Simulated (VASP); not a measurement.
Write the native input for VASP 6.6.1 that does the following.

```
Task                   : single point
Functional             : PBE
Potentials or basis    : VASP PAW PBE potentials, release 64 (Co, Pb_d)
Cutoff                 : 520 eV
k mesh                 : 3 × 3 × 4
Occupations            : gaussian, width 0.1 eV
Spin                   : collinear spin, ferromagnetic start
Starting moments       : [3.0, 3.0, 0.0, 0.0, 0.0, 0.0, 0.0, 0.0] μB
Dipole correction      : no
Further INCAR settings : ALGO = Normal; EDIFF = 1e-07; NBANDS = 65
```

The structure of CoPb3 lies in POSCAR:

```
CoPb3
1.0
    6.6896113570      0.0000000000      0.0000000000
   -3.3448056785      5.7933733766      0.0000000000
    0.0000000000      0.0000000000      5.3694452696
Co Pb
2 6
Direct
    0.3333333333      0.6666666667      0.2500000000
    0.6666666667      0.3333333333      0.7500000000
    0.8330000000      0.6660000000      0.2500000000
    0.1670000000      0.8330000000      0.7500000000
    0.3340000000      0.1670000000      0.2500000000
    0.1670000000      0.3340000000      0.7500000000
    0.8330000000      0.1670000000      0.2500000000
    0.6660000000      0.8330000000      0.7500000000
```

One way to write it, as run:

INCAR

```
SYSTEM = CoPb3
PREC = Accurate ; ENCUT = 520
EDIFF = 1E-7 ; ISMEAR = 0
SIGMA = 0.1 ; LREAL = .FALSE.
LASPH = .TRUE. ; NELM = 150
ALGO = Normal ; ISIF = 2
LWAVE = .FALSE. ; LCHARG = .FALSE.
ISPIN = 2 ; MAGMOM = 3 3 0 0 0 0 0 0
LORBIT = 11 ; LMAXMIX = 4
GGA = PE ; NBANDS = 65
```

KPOINTS

```
Automatic mesh
0
G
  3 3 4
  0 0 0
```

Potentials or basis: VASP PAW PBE potentials, release 64 (Co, Pb_d).

The run is started by

```sh
$ cat potpaw_PBE.64/Co/POTCAR potpaw_PBE.64/Pb_d/POTCAR > POTCAR
$ mpirun -np 1 vasp_std > vasp.out
```

Results of the run:

```
Pressure                                              : 0.2 GPa
Largest force                                         : 0.831 eV/Å
Net moment                                            : 3.28 μB per cell
Site moments                                          : Co +1.67; Pb -0.01 μB
Valence electrons inside the program's atomic spheres : Co 7.75; Pb 11.98
```

Caveat: the k points lie up to 0.36 Å⁻¹ apart.

Run time: 8.2 min on 1 thread of Intel(R) Xeon(R) Processor (Emerald Rapids), with other jobs on the host, peak memory 0.48 GiB.
